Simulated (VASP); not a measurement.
GaS, 8 atoms in the cell. The cell holds a slab with vacuum, 8 atoms: a = 3.589 Å, b = 3.589 Å, c = 30.331 Å, α = 90.00°, β = 90.00°, γ = 120.00°. 

```yaml
Program: VASP 6.6.1
Task: single point
Functional: PBE
Potentials_or_basis: VASP PAW PBE potentials, release 64 (Ga_d, S)
Cutoff: 520 eV
k_mesh: 18 × 18 × 1
Occupations: gaussian, width 0.05 eV
Spin: no spin polarisation
Dipole_correction: yes
Further_INCAR_settings: ALGO = Fast; EDIFF = 1e-07; NBANDS = 48
```

Potentials or basis: VASP PAW PBE potentials, release 64 (Ga_d, S).

Launch:

```console
$ cat potpaw_PBE.64/Ga_d/POTCAR potpaw_PBE.64/S/POTCAR > POTCAR
$ mpirun -np 1 vasp_std > vasp.out
```

Hardware: 1 thread of Intel(R) Xeon(R) Platinum 8488C (Sapphire Rapids), with other jobs on the host.

Problem. How long does it take, and how much memory?

Solution. Run time: 26 min on 1 thread of Intel(R) Xeon(R) Platinum 8488C (Sapphire Rapids), on a shared host, peak memory 0.73 GiB. Counts: scf iterations 28, k points 37.
